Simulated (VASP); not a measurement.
# BaZn2O6 (Fm-3m) in VASP: a series of runs, part 2 of 2

VASP 6.6.1. The steps go on from the part before.

### Step 4. Single point, PBE, collinear spin, ferromagnetic start (atoms taken out)

Contents of INCAR:

```
PREC = Accurate ; ENCUT = 520
EDIFF = 1E-7 ; ISMEAR = 0
SIGMA = 0.1 ; LREAL = F
LASPH = T ; NELM = 150
ALGO = Normal ; ISIF = 2
LWAVE = F ; LCHARG = F
ISPIN = 2 ; MAGMOM = 0 0 0 1 1 1 1 1 1
LORBIT = 11 ; GGA = PE
NBANDS = 49
```

Contents of KPOINTS:

```
Automatic mesh
0
Gamma
  4 4 4
```

Contents of POSCAR:

```
BaZn2O6
1.0
    0.0000000000      4.0513615547      4.0513615547
    4.0513615547      0.0000000000      4.0513615547
    4.0513615547      4.0513615547      0.0000000000
Ba Zn O
1 2 6
Direct
    0.0000000000      0.0000000000      0.0000000000
    0.7500000000      0.7500000000      0.7500000000
    0.2500000000      0.2500000000      0.2500000000
    0.5000000000      0.0000000000      0.0000000000
    0.0000000000      0.5000000000      0.5000000000
    0.0000000000      0.5000000000      0.0000000000
    0.5000000000      0.0000000000      0.5000000000
    0.0000000000      0.0000000000      0.5000000000
    0.5000000000      0.5000000000      0.0000000000
```

Potentials or basis: VASP PAW PBE potentials, release 64 (Ba_sv, Zn, O).

Launch:

```sh
$ cat potpaw_PBE.64/Ba_sv/POTCAR potpaw_PBE.64/Zn/POTCAR potpaw_PBE.64/O/POTCAR > POTCAR
$ mpirun -np 1 vasp_std > vasp.out
```

OUTCAR:

```text
PREC = Accurate
   ENCUT = 520
   EDIFF = 1E-7
   ISMEAR = 0
   LREAL = F
   LASPH = T
   NELM = 150
   ISIF = 2
   ISPIN = 2
   LORBIT = 11
   GGA = PE

 ion  position               nearest neighbor table
   1  0.000  0.000  0.000-   4 2.86   6 2.86   8 2.86   5 2.86   7 2.86   8 2.86   5 2.86   6 2.86
                             9 2.86   4 2.86   7 2.86   9 2.86   3 3.51   2 3.51   2 3.51   3 3.51
   2  0.750  0.750  0.750-   4 2.03   5 2.03   6 2.03   7 2.03   8 2.03   9 2.03   1 3.51   1 3.51
                             1 3.51   1 3.51
   3  0.250  0.250  0.250-   4 2.03   5 2.03   6 2.03   7 2.03   8 2.03   9 2.03   1 3.51   1 3.51
                             1 3.51   1 3.51
   4  0.500  0.000  0.000-   2 2.03   3 2.03   1 2.86   1 2.86
   5  0.000  0.500  0.500-   2 2.03   3 2.03   1 2.86   1 2.86
   6  0.000  0.500  0.000-   2 2.03   3 2.03   1 2.86   1 2.86
   7  0.500  0.000  0.500-   2 2.03   3 2.03   1 2.86   1 2.86
   8  0.000  0.000  0.500-   2 2.03   3 2.03   1 2.86   1 2.86
   9  0.500  0.500  0.000-   2 2.03   3 2.03   1 2.86   1 2.86

  LATTYP: Found a face centered cubic cell.
 ALAT       =     8.1027231094

  Lattice vectors:

 A1 = (   0.0000000000,   4.0513615547,   4.0513615547)
 A2 = (   4.0513615547,   0.0000000000,   4.0513615547)
 A3 = (   4.0513615547,   4.0513615547,   0.0000000000)

Analysis of symmetry for initial positions (statically):
=====================================================================
 Subroutine PRICEL returns:
 Original cell was already a primitive cell.

 Routine SETGRP: Setting up the symmetry group for a
 face centered cubic supercell.

 Subroutine GETGRP returns: Found 48 space group operations
 (whereof 48 operations were pure point group operations)
 out of a pool of 48 trial point group operations.

The static configuration has the point symmetry O_h .

Analysis of symmetry for dynamics (positions and initial velocities):
=====================================================================
[... 585 lines left out ...]
      2     -17.0364      1.00000
      3     -16.0558      1.00000
      4     -16.0558      1.00000
      5     -16.0558      1.00000
      6     -15.7944      1.00000
[... 389 lines left out ...]
     46      10.0533      0.00000
     47      10.6613      0.00000
 [bands above 47 left out]

------------------------ aborting loop because EDIFF is reached ----------------------------------------

  FORCE on cell =-STRESS in cart. coord.  units (eV):
  Direction    XX          YY          ZZ          XY          YZ          ZX
  --------------------------------------------------------------------------------------
  -------------------------------------------------------------------------------------
  Total        0.7292279      0.7292279      0.7292279      0.0000000      0.0000000     -0.0000000
  in kB        8.7849815      8.7849815      8.7849815      0.0000000      0.0000000     -0.0000000
  external PRESSURE =       8.7849815 kB  Pullay stress =       0.0000000 kB

 VOLUME and BASIS-vectors are now :
 -----------------------------------------------------------------------------
  energy-cutoff  :      520.00
  volume of cell :      132.99
      direct lattice vectors                 reciprocal lattice vectors
     0.000000000  4.051361555  4.051361555    -0.123415300  0.123415300  0.123415300
     4.051361555  0.000000000  4.051361555     0.123415300 -0.123415300  0.123415300
     4.051361555  4.051361555  0.000000000     0.123415300  0.123415300 -0.123415300

 POSITION                                       TOTAL-FORCE (eV/Angst)
 -----------------------------------------------------------------------------------
      0.00000      0.00000      0.00000         0.000000      0.000000      0.000000
      6.07704      6.07704      6.07704         0.000000      0.000000      0.000000
      2.02568      2.02568      2.02568        -0.000000     -0.000000     -0.000000
      0.00000      2.02568      2.02568         0.000000      0.000000      0.000000
      4.05136      2.02568      2.02568         0.000000      0.000000      0.000000
      2.02568      0.00000      2.02568         0.000000      0.000000      0.000000
      2.02568      4.05136      2.02568         0.000000      0.000000      0.000000
      2.02568      2.02568      0.00000         0.000000      0.000000      0.000000
      2.02568      2.02568      4.05136         0.000000      0.000000      0.000000
 -----------------------------------------------------------------------------------
    total drift:                                0.000000      0.000000      0.000000

  FREE ENERGIE OF THE ION-ELECTRON SYSTEM (eV)
  ---------------------------------------------------
  free  energy   TOTEN  =       -39.3904259878 eV

  energy  without entropy=      -39.3715592685  energy(sigma->0) =      -39.38099263

 total charge

# of ion       s       p       d       tot
------------------------------------------
    1        2.002   5.646   0.264   7.913
    2        0.442   0.503   9.821  10.766
    3        0.442   0.503   9.821  10.766
    4        1.590   3.232   0.000   4.823
    5        1.590   3.232   0.000   4.823
    6        1.590   3.232   0.000   4.823
    7        1.590   3.232   0.000   4.823
    8        1.590   3.232   0.000   4.823
    9        1.590   3.232   0.000   4.823
--------------------------------------------------
tot         12.428  26.047  19.906  58.381

 magnetization (x)

# of ion       s       p       d       tot
------------------------------------------
    1       -0.003   0.004  -0.026  -0.024
    2       -0.026  -0.013   0.152   0.114
    3       -0.026  -0.013   0.152   0.114
    4        0.010   0.759   0.000   0.769
    5        0.010   0.759   0.000   0.769
    6        0.010   0.759   0.000   0.769
    7        0.010   0.759   0.000   0.769
    8        0.010   0.759   0.000   0.769
    9        0.010   0.759   0.000   0.769
--------------------------------------------------
tot          0.005   4.534   0.279   4.819
```

OSZICAR:

```text
N       E                     dE             d eps       ncg     rms          rms(c)
DAV:   1     0.757564725955E+03    0.75756E+03   -0.33167E+04  1568   0.164E+03
DAV:   2     0.573380886875E+02   -0.70023E+03   -0.65685E+03  1704   0.431E+02
[... 13 lines left out ...]
DAV:  16    -0.393903961848E+02   -0.33461E-04   -0.95854E-05  1750   0.593E-02    0.234E-02
DAV:  17    -0.393904234940E+02   -0.27309E-04   -0.26727E-05  1672   0.567E-02    0.962E-03
DAV:  18    -0.393904249427E+02   -0.14486E-05   -0.66138E-06  1967   0.268E-02    0.350E-03
DAV:  19    -0.393904258698E+02   -0.92716E-06   -0.22790E-06  2082   0.139E-02    0.219E-03
DAV:  20    -0.393904260284E+02   -0.15855E-06   -0.85036E-07  1487   0.768E-03    0.947E-04
DAV:  21    -0.393904259878E+02    0.40576E-07   -0.75810E-08  1279   0.214E-03
   1 F= -.39390426E+02 E0= -.39380993E+02  d E =-.188667E-01  mag=     5.6970
```

stdout:

```text
POSCAR found type information on POSCAR BaZnO
 POSCAR found :  3 types and       9 ions
 scaLAPACK will be used
 LDA part: xc-table for (Slater+PW92), standard interpolation
 POSCAR, INCAR and KPOINTS ok, starting setup
 FFT: planning ... GRIDC
 FFT: planning ... GRID_SOFT
 FFT: planning ... GRID
 WAVECAR not read
 entering main loop
```

It took 5.3 min on 1 thread of Intel Xeon 8481C, shared host; peak memory 0.44 GiB.

Results:

```yaml
Free_energy: -39.3904 eV
Pressure: 0.9 GPa
Net_moment: 5.70 μB per cell
Site_moments: Ba -0.02; Zn +0.11; O +0.77 μB
Valence_electrons_inside_the_program's_atomic_spheres: Ba 7.91; Zn 10.77; O 4.82
```

Caveat: the cell differs from its parent crystal (atoms taken out); spin-orbit coupling is left out, which moves the levels of the heavy elements.

### Step 5. Single point, PBE, collinear spin, ferromagnetic start (atoms taken out)

Contents of INCAR:

```
PREC = Accurate
ENCUT = 520
EDIFF = 1E-6
ISMEAR = 0
SIGMA = 0.1
LREAL = F
LASPH = T
NELM = 150
ALGO = Normal
ISIF = 2
LWAVE = F
LCHARG = F
ISPIN = 2
MAGMOM = 0 0 0 1 1 1 1 1 1
LORBIT = 11
GGA = PE
NBANDS = 49
```

KPOINTS is that of step 4.

POSCAR: that of step 4 with these lines changed.

```diff
@@ -2,5 +2,5 @@
 1.0
-    0.0000000000      4.0513615547      4.0513615547
-    4.0513615547      0.0000000000      4.0513615547
-    4.0513615547      4.0513615547      0.0000000000
+    0.0000000000      4.1487700200      4.1487700200
+    4.1487700200      0.0000000000      4.1487700200
+    4.1487700200      4.1487700200      0.0000000000
 Ba Zn O
```

Launch:

```sh
$ cat potpaw_PBE.64/Ba_sv/POTCAR potpaw_PBE.64/Zn/POTCAR potpaw_PBE.64/O/POTCAR > POTCAR
$ mpirun -np 1 vasp_std > vasp.out
```

Wall time 4.6 min (1 thread of Intel Xeon 8481C, shared host); peak memory 0.45 GiB.

It converged, with:

```
Free energy                                           : -39.3067 eV
Pressure                                              : -3.7 GPa
Band gap on the k mesh                                : zero (filled and empty bands overlap)
Net moment                                            : 5.98 μB per cell
Site moments                                          : Ba -0.03; Zn +0.11; O +0.81 μB
Valence electrons inside the program's atomic spheres : Ba 7.86; Zn 10.68; O 4.80
```

Levels at points of the mesh, in eV from the Fermi level:
Spin up:
```tsv
k point	band 34	band 35	band 36	band 37	band 38	band 39	band 40	band 41	band 42	band 43
(0.00, 0.00, 0.00)	-0.87	-0.87	-0.87	-0.11	-0.11	4.16	7.09	7.09	7.09	7.23
(0.50, 0.00, 0.00)	-1.03	-0.95	-0.95	-0.84	-0.84	6.50	6.74	7.50	7.50	8.72
(0.50, 0.50, 0.00)	-1.49	-1.26	-1.26	-0.97	-0.12	6.82	7.44	7.66	8.34	9.21
```
Spin down:
```tsv
k point	band 30	band 31	band 32	band 33	band 34	band 35
(0.00, 0.00, 0.00)	-0.24	0.32	0.32	0.32	0.97	0.97
(0.50, 0.00, 0.00)	-0.62	-0.23	-0.23	-0.11	0.47	0.47
(0.50, 0.50, 0.00)	-0.64	-0.50	-0.50	0.05	0.05	0.40
```

Caveat: the cell differs from its parent crystal (atoms taken out); the cell stands under tension; spin-orbit coupling is left out, which moves the levels of the heavy elements.

### Step 6. The runs side by side

```tsv
spin	cell	k mesh	gap on the mesh (eV)	pressure (GPa)	moment (μB)
collinear, ferromagnetic start	a = 5.728 Å, angles 60.0°, 9 atoms	8 × 8 × 8	none	1.1	5.69
off	a = 5.867 Å, angles 60.0°, 9 atoms	4 × 4 × 4	none	-7.8	-
collinear, ferromagnetic start	a = 5.729 Å, angles 60.0°, 9 atoms	4 × 4 × 4	none	0.9	5.70
collinear, ferromagnetic start	a = 5.867 Å, angles 60.0°, 9 atoms	4 × 4 × 4	none	-3.7	5.98
```

Alike in all rows: task single point; level PBE; potentials or basis VASP PAW PBE potentials, release 64 (Ba_sv, Zn, O); cutoff (eV) 520; smearing gaussian 0.1 eV.

Caveats: spin-orbit coupling is left out, which moves the levels of the heavy elements; the cell stands under tension (at least some runs).

Total energies depend on the potentials used, so only differences within one code and one set of settings carry meaning.
